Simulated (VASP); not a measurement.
# C in VASP: notebook

C is run at these levels: PBE, PBE+D4; tasks: single point, relaxation of cell and atoms.

All numbers are computed with VASP 6.6.1; they aren't measurements. Logs are shortened: lines on timing, memory, paths and dates and some standing lists are left out, and cuts for length are marked.

## Step 1: The cell of the first run

The structure is cubic, space group Im-3m (No. 229). The conventional cell has a = 2.368 Å, b = 2.368 Å, c = 2.368 Å, α = 90.00°, β = 90.00°, γ = 90.00°. Within 2.7 Å of C (site symmetry m-3m) lie 14 C at 2.05 to 2.37 Å.

## Step 2: Single point, PBE

INCAR reads:

```
PREC = Accurate
ENCUT = 520
EDIFF = 1E-7
ISMEAR = -1
SIGMA = 0.03
LREAL = F
LASPH = T
NELM = 60
ALGO = Normal
ISIF = 2
LWAVE = F
LCHARG = F
GGA = PE
NBANDS = 8
```

KPOINTS reads:

```
regular mesh
0
Gamma
  16 16 16
```

POSCAR reads:

```
C
1.0
   -1.1840705551      1.1840705551      1.1840705551
    1.1840705551     -1.1840705551      1.1840705551
    1.1840705551      1.1840705551     -1.1840705551
C
1
Direct
    0.0000000000      0.0000000000      0.0000000000
```

Potentials or basis: VASP PAW PBE potentials, release 64 (C).

Launch:

```
$ cat potpaw_PBE.64/C/POTCAR > POTCAR
$ mpirun -np 1 vasp_std > vasp.out
```

OUTCAR:

```text
PREC = Accurate
   ENCUT = 520
   EDIFF = 1E-7
   ISMEAR = -1
   LREAL = F
   LASPH = T
   NELM = 60
   ISIF = 2
   GGA = PE

 ion  position               nearest neighbor table
   1  0.000  0.000  0.000-

  LATTYP: Found a body centered cubic cell.
 ALAT       =     2.3681411102

  Lattice vectors:

 A1 = (  -1.1840705551,   1.1840705551,   1.1840705551)
 A2 = (   1.1840705551,  -1.1840705551,   1.1840705551)
 A3 = (   1.1840705551,   1.1840705551,  -1.1840705551)

Analysis of symmetry for initial positions (statically):
=====================================================================
 Subroutine PRICEL returns:
 Original cell was already a primitive cell.

 Routine SETGRP: Setting up the symmetry group for a
 body centered cubic supercell.

 Subroutine GETGRP returns: Found 48 space group operations
 (whereof 48 operations were pure point group operations)
 out of a pool of 48 trial point group operations.

The static configuration has the point symmetry O_h .

Analysis of symmetry for dynamics (positions and initial velocities):
=====================================================================
 Subroutine PRICEL returns:
 Original cell was already a primitive cell.

 Routine SETGRP: Setting up the symmetry group for a
 body centered cubic supercell.

 Subroutine GETGRP returns: Found 48 space group operations
 (whereof 48 operations were pure point group operations)
 out of a pool of 48 trial point group operations.

The dynamic configuration has the point symmetry O_h .

 Subroutine INISYM returns: Found 48 space group operations
 (whereof 48 operations are pure point group operations),
 and found     1 'primitive' translations

----------------------------------------------------------------------------------------

                                     Primitive cell

  volume of cell :       6.6404

  direct lattice vectors                    reciprocal lattice vectors
    -1.184070555  1.184070555  1.184070555     0.000000000  0.422272134  0.422272134
     1.184070555 -1.184070555  1.184070555     0.422272134  0.000000000  0.422272134
     1.184070555  1.184070555 -1.184070555     0.422272134  0.422272134  0.000000000

  length of vectors
     2.050870361  2.050870361  2.050870361     0.597182979  0.597182979  0.597182979

  position of ions in fractional coordinates (direct lattice)
     0.000000000  0.000000000  0.000000000

  ion indices of the primitive-cell ions
   primitive index   ion index
                 1           1
[... 68 lines left out ...]
   LSORBIT =      F    spin-orbit coupling
   LASPH  =      T    aspherical Exc in radial PAW
   ENCUT  =  520.0 eV  38.22 Ry    6.18 a.u.   3.81  3.81  3.81*2*pi/ulx,y,z
   NELM   =     60;   NELMIN=  2; NELMDL= -5     # of ELM steps
   EDIFF  = 0.1E-06   stopping-criterion for ELM
   LREAL  =      F    real-space projection
   EDIFFG = 0.1E-05   stopping-criterion for IOM
   NSW    =      0    number of steps for IOM
   IBRION =     -1    ionic relax: 0-MD 1-quasi-New 2-CG
   NFREE  =      0    steps in history (QN), initial steepest desc. (CG)
   ISIF   =      2    stress and relaxation
   ISYM   =      2    0-nonsym 1-usesym 2-fastsym
   POTIM  = 0.5000    time-step for ionic-motion
   TEBEG  =    0.0;   TEEND  =   0.0 temperature during run
   PSTRESS=    0.0 pullay stress
   NELECT =       4.0000    total number of electrons
   NUPDOWN=      -1.0000    fix difference up-down
   EMIN   =  10.00;   EMAX   =-10.00  energy-range for DOS
   EFERMI =   0.00;   METHOD = LEGACY
   ISMEAR =    -1;   SIGMA  =   0.03  broadening in eV -4-tet -1-fermi 0-gaus
   EFERMI_NEDOS =   21; number of points for ismear=-14 and -15
   IALGO  =     38    algorithm
   IMIX   =      4    mixing-type and parameters
     AMIX     =   0.40;   BMIX     =  1.00
     AMIX_MAG =   1.60;   BMIX_MAG =  1.00
  volume/ion in A,a.u.               =       6.64        44.81
  Fermi-wavevector in a.u.,A,eV,Ry     =   1.382602  2.612739 26.008746  1.911589
  Thomas-Fermi vector in A             =   2.507278
   LORBIT       =      0    0 simple, 1 ext, 2 COOP (PROOUT), +10 PAW based schemes
   GGA     = PE    functional components
   LHFCALC =     F    Hartree Fock is set to
   AEXX    =    0.0000 exact exchange contribution
   IVDW    =     0    specifies the selected vdW correction
   LEPSILON=     F    determine dielectric tensor
   LRPA    =     F    only Hartree local field effects (RPA)
 non-spin polarized calculation
  energy-cutoff  :      520.00
  volume of cell :        6.64
 maximum number of plane-waves:       188
   NGX =  7   NGY =  7   NGZ =  7

 number of electron       4.0000000 magnetization

 Free energy of the ion-electron system (eV)
  ---------------------------------------------------
  ext. energy  EPLUGINS =         0.00000000
  ---------------------------------------------------
  free energy    TOTEN  =        -4.86690204 eV

  energy without entropy =       -4.86534662  energy(sigma->0) =       -4.86612433

 E-fermi :   8.5832     XC(G=0): -13.1558

 val. band max:        8.5655405656   @ k =  -0.4375   0.4375   0.3125
 cond. band min:       8.5972721346   @ k =  -0.3125   0.3125   0.0625
 fundamental gap:      0.0317315691
 Fermi energy:         8.5831974161

 k-point     1 :       0.0000    0.0000    0.0000
  band No.  band energies     occupation
      1     -11.1095      2.00000
      2      17.7116      0.00000
      3      17.7116      0.00000
      4      17.7116      0.00000
      5      41.9142      0.00000
      6      41.9142      0.00000
      7      41.9142      0.00000
      8      44.2248      0.00000
[... 243 lines left out ...]
 k-point    24 :       0.2500    0.1875   -0.0000
  band No.  band energies     occupation
      1      -4.6922      2.00000
      2       7.7146      2.00000
      3      10.3054      0.00000
      4      15.3234      0.00000
      5      32.9004      0.00000
      6      33.6462      0.00000
      7      42.0403      0.00000
      8      45.1260      0.00000

 [... further k-points ...]
[... 5 lines left out ...]
  --------------------------------------------------------------------------------------
  -------------------------------------------------------------------------------------
  Total        0.0054616      0.0054616      0.0054616     -0.0000000     -0.0000000      0.0000000
  in kB        1.3177530      1.3177530      1.3177530     -0.0000000     -0.0000000      0.0000000
  external PRESSURE =       1.3177530 kB  Pullay stress =       0.0000000 kB

 VOLUME and BASIS-vectors are now :
 -----------------------------------------------------------------------------
  energy-cutoff  :      520.00
  volume of cell :        6.64
      direct lattice vectors                 reciprocal lattice vectors
    -1.184070555  1.184070555  1.184070555     0.000000000  0.422272134  0.422272134
     1.184070555 -1.184070555  1.184070555     0.422272134  0.000000000  0.422272134
     1.184070555  1.184070555 -1.184070555     0.422272134  0.422272134  0.000000000

 POSITION                                       TOTAL-FORCE (eV/Angst)
 -----------------------------------------------------------------------------------
      0.00000      0.00000      0.00000        -0.000000      0.000000      0.000000
 -----------------------------------------------------------------------------------
    total drift:                                0.000000      0.000000      0.000000

  FREE ENERGIE OF THE ION-ELECTRON SYSTEM (eV)
  ---------------------------------------------------
  free  energy   TOTEN  =        -4.8669020447 eV

  energy  without entropy=       -4.8653466173  energy(sigma->0) =       -4.86612433
```

OSZICAR:

```text
N       E                     dE             d eps       ncg     rms          rms(c)
DAV:   1    -0.312549056248E+01   -0.31255E+01   -0.24777E+03  2480   0.493E+02
DAV:   2    -0.485729854990E+01   -0.17318E+01   -0.16262E+01  3104   0.298E+01
DAV:   3    -0.486277956534E+01   -0.54810E-02   -0.54796E-02  2568   0.181E+00
DAV:   4    -0.486278076746E+01   -0.12021E-05   -0.12020E-05  3368   0.267E-02
DAV:   5    -0.486278076686E+01    0.59890E-09   -0.14138E-09  2576   0.164E-04    0.972E-01
DAV:   6    -0.486518481670E+01   -0.24040E-02   -0.62818E-04  2712   0.173E-01    0.575E-01
DAV:   7    -0.486689556467E+01   -0.17107E-02   -0.14215E-03  2768   0.266E-01    0.352E-02
DAV:   8    -0.486690220052E+01   -0.66359E-05   -0.25686E-05  2816   0.363E-02    0.298E-03
DAV:   9    -0.486690209925E+01    0.10127E-06   -0.17844E-07  2600   0.353E-03    0.271E-03
DAV:  10    -0.486690204470E+01    0.54550E-07   -0.16918E-08  1440   0.106E-03
   1 F= -.48669020E+01 E0= -.48661243E+01  d E =-.155543E-02
```

Run time: 2.5 s. Hardware: 1 thread of Intel Xeon Platinum 8488C (Sapphire Rapids), shared host; peak memory 0.11 GiB.

What came out:

```
Free energy            : -4.8669 eV
Pressure               : 0.1 GPa
Band gap on the k mesh : zero (band 2 reaches 17.71 eV, above the bottom of band 3 at 3.66 eV)
```

Levels at points of the mesh, in eV from the Fermi level:
| k point | band 1 | band 2 | band 3 | band 4 | band 5 |
| --- | --- | --- | --- | --- | --- |
| (0.00, 0.00, 0.00) | -19.69 | 9.13 | 9.13 | 9.13 | 33.33 |
| (0.50, 0.00, 0.00) | -8.90 | -8.61 | 4.45 | 7.72 | 21.76 |
| (0.50, 0.50, 0.50) | -1.56 | -1.56 | -1.56 | 0.65 | 11.99 |

## Step 3: Single point, PBE+D4

This run uses another cell than the first one, of 6.70 Å³/atom, 1.009 times its volume.

INCAR reads:

```
  PREC = Accurate
  ENCUT = 520
  EDIFF = 1E-6
  ISMEAR = -1
  SIGMA = 0.03
  LREAL = F
  LASPH = T
  NELM = 80
  ALGO = Normal
  ISIF = 2
  LWAVE = F
  LCHARG = F
  GGA = PE
  IVDW = 13
  NBANDS = 8
```

KPOINTS reads:

```
Automatic mesh
0
Gamma
  16 16 16
```

POSCAR reads:

```
C
1.0
   -1.1874222339      1.1874222339      1.1874222339
    1.1874222339     -1.1874222339      1.1874222339
    1.1874222339      1.1874222339     -1.1874222339
C
1
Direct
    0.0000000000      0.0000000000      0.0000000000
```

Potentials or basis: VASP PAW PBE potentials, release 64 (C).

Launch:

```
$ cat potpaw_PBE.64/C/POTCAR > POTCAR
$ mpirun -np 1 vasp_std > vasp.out
```

Wall time 4.2 s (1 thread of Intel Xeon Platinum 8488C (Sapphire Rapids), shared host); peak memory 0.11 GiB.

The run converged. Its results:

```yaml
Free_energy: -5.0960 eV
Pressure: 0.1 GPa
Band_gap_on_the_k_mesh: zero (band 2 reaches 17.52 eV, above the bottom of band 3 at 3.60 eV)
Dispersion_energy_per_atom: -0.229 eV
```

Levels at points of the mesh, in eV from the Fermi level:
```tsv
k point	band 1	band 2	band 3	band 4	band 5
(0.00, 0.00, 0.00)	-19.58	9.05	9.05	9.05	33.19
(0.50, 0.00, 0.00)	-8.82	-8.59	4.42	7.65	21.64
(0.50, 0.50, 0.50)	-1.55	-1.55	-1.55	0.55	11.98
```

Caveat: pairwise dispersion overbinds metals, which lowers pressure and volume.

## Step 4: Single point, PBE (xy shear strain of -4 %)

INCAR reads:

```
PREC     = Accurate       # precision mode
ENCUT    = 520            # plane-wave cutoff, eV
EDIFF    = 1E-6           # SCF threshold, eV
ISMEAR   = -1             # smearing method
SIGMA    = 0.03           # smearing width, eV
LREAL    = F              # projectors in reciprocal space
LASPH    = T              # aspherical terms in the spheres
NELM     = 100            # most SCF steps
ALGO     = Normal         # electronic algorithm
ISIF     = 2              # what is computed and relaxed
LWAVE    = F              # write WAVECAR
LCHARG   = T              # write CHGCAR
GGA      = PE             # functional
LELF     = T              # ELF
LVHAR    = T            
NBANDS   = 8              # bands
```

KPOINTS reads:

```
regular mesh
0
Gamma
  16 16 16
```

POSCAR reads:

```
C
1.0
   -1.2077519662      1.2077519662      1.1840705551
    1.2077519662     -1.2077519662      1.1840705551
    1.1603891440      1.1603891440     -1.1840705551
C
1
Direct
    0.0000000000      0.0000000000      0.0000000000
```

Launch:

```
$ cat potpaw_PBE.64/C/POTCAR > POTCAR
$ mpirun -np 1 vasp_std > vasp.out
```

Wall time 7.9 s (1 thread of Intel Xeon Platinum 8488C (Sapphire Rapids), shared host); peak memory 0.13 GiB.

The run converged. Its results:

```yaml
Free_energy: -4.8763 eV
Pressure: 1.0 GPa
Band_gap_on_the_k_mesh: zero (band 2 reaches 17.27 eV, above the bottom of band 3 at 3.75 eV)
```

Stress tensor (GPa, compression positive):
```
 1.18 -7.57  0.00
-7.57  1.18  0.00
 0.00  0.00  0.73
```

Levels at points of the mesh, in eV from the Fermi level:
| k point | band 1 | band 2 | band 3 | band 4 | band 5 | band 6 | band 7 |
| --- | --- | --- | --- | --- | --- | --- | --- |
| (0.00, 0.00, 0.00) | -19.68 | 8.70 | 9.17 | 9.56 | 32.48 | 33.00 | 33.75 |
| (0.50, 0.00, 0.00) | -8.89 | -8.59 | 4.40 | 7.84 | 21.25 | 23.48 | 35.35 |
| (0.50, 0.50, 0.00) | -9.23 | -9.06 | 4.92 | 8.00 | 22.47 | 23.20 | 35.39 |
| (0.00, 0.00, 0.50) | -8.69 | -7.92 | 4.02 | 7.49 | 21.11 | 22.59 | 35.27 |
| (0.50, 0.50, 0.50) | -1.88 | -1.56 | -1.18 | 0.69 | 12.01 | 12.04 | 42.43 |

Caveat: the cell differs from its parent crystal (xy shear strain of -4 %).

## Step 5: Relaxation of cell and atoms, PBE+D4

This run uses another cell than the first one, of 11.12 Å³/atom, 1.675 times its volume.

INCAR reads:

```
SYSTEM = C
ALGO = Normal ; EDIFF = 1E-6
EDIFFG = -0.005 ; ENCUT = 600
GGA = PE ; IBRION = 2
ISIF = 3 ; ISMEAR = -1
IVDW = 13 ; LASPH = .True.
LCHARG = .False. ; LREAL = .False.
LWAVE = .False. ; NELM = 80
NSW = 100 ; PREC = Accurate
SIGMA = 0.03
```

KPOINTS reads:

```
k-points
0
Gamma
  16 16 16
  0 0 0
```

POSCAR reads:

```
C
1.0
   -1.4062500000      1.4062500000      1.4062500000
    1.4062500000     -1.4062500000      1.4062500000
    1.4062500000      1.4062500000     -1.4062500000
C
1
Direct
    0.0000000000      0.0000000000      0.0000000000
```

Launch:

```
$ cat potpaw_PBE.64/C/POTCAR > POTCAR
$ mpirun -np 1 vasp_std > vasp.out
```

It took 46 s on 1 thread of Intel Xeon Platinum 8488C (Sapphire Rapids), shared host; peak memory 0.13 GiB.

Results (log left out):

* Free energy: -5.1023 eV
* Relaxed volume: 6.70 Å³/atom
* Relaxed cell: a = 2.057 Å, b = 2.057 Å, c = 2.057 Å, α = 109.47°, β = 109.47°, γ = 109.47°
* Space group after relaxing (to 0.05 Å): Im-3m (No. 229)
* Energy gained by relaxing: 657.7 meV/atom
* Ionic steps: 12
* Pressure after relaxing: 0.1 GPa
* Band gap on the k mesh: zero (band 2 reaches 17.51 eV, above the bottom of band 3 at 3.60 eV)
* Dispersion energy per atom: -0.229 eV

The path:
```tsv
step	energy change (eV)	largest force (eV/Å)	pressure (GPa)	volume (Å³)
1	0.0000	0.0000	-34.46	11.12
2	-0.5788	0.0000	-13.54	7.70
3	-0.6385	0.0000	-11.79	7.03
4	-0.5597	0.0000	28.34	5.81
5	-0.6504	0.0000	30.44	6.61
6	-0.6477	0.0000	-11.05	6.91
7	-0.6563	0.0000	-6.22	6.76
8	-0.6575	0.0000	3.25	6.68
9	-0.6531	0.0000	-9.14	6.82
10	-0.6576	0.0000	-0.56	6.70
11	-0.6577	0.0000	-0.15	6.70
12	-0.6577	0.0000	0.06	6.70
```

Final structure:
```
CELL_PARAMETERS angstrom
-1.18740 1.18740 1.18740
1.18740 -1.18740 1.18740
1.18740 1.18740 -1.18740
ATOMIC_POSITIONS crystal
C 0.00000 0.00000 0.00000
```

Levels at points of the mesh, in eV from the Fermi level:
```csv
k point,band 1,band 2,band 3,band 4,band 5,band 6
"(0.00, 0.00, 0.00)",-19.58,9.05,9.05,9.05,33.19,33.19
"(0.50, 0.00, 0.00)",-8.82,-8.59,4.42,7.65,21.64,22.80
"(0.50, 0.50, 0.50)",-1.55,-1.55,-1.55,0.55,11.98,11.98
```

Caveat: the volume moved by over 15 % at a fixed basis, so the end points are rough; pairwise dispersion overbinds metals, which lowers pressure and volume.

## Step 6: The runs side by side

| task | level | cell | cutoff (eV) | gap on the mesh (eV) | pressure (GPa) |
| --- | --- | --- | --- | --- | --- |
| single point | PBE | a = 2.051 Å, angles 109.5°, 1 atom | 520 | none | 0.1 |
| single point | PBE+D4 | a = 2.057 Å, angles 109.5°, 1 atom | 520 | none | 0.1 |
| single point | PBE | a = 2.078, b = 2.078, c = 2.024 Å, angles 109.5, 109.5, 110.5°, 1 atom | 520 | none | 1.0 |
| relaxation of cell and atoms | PBE+D4 | relaxed from a = 2.436 Å, angles 109.5°, 1 atom | 600 | none | 0.1 |

Alike in all rows: potentials or basis VASP PAW PBE potentials, release 64 (C); no spin polarisation; k mesh 16 × 16 × 16; smearing fermi-dirac 0.03 eV.

Caveats: pairwise dispersion overbinds metals, which lowers pressure and volume (some runs); the volume moved by over 15 % at a fixed basis, so the end points are rough (some runs).

Absolute energies hang on the potentials; compare differences alone.
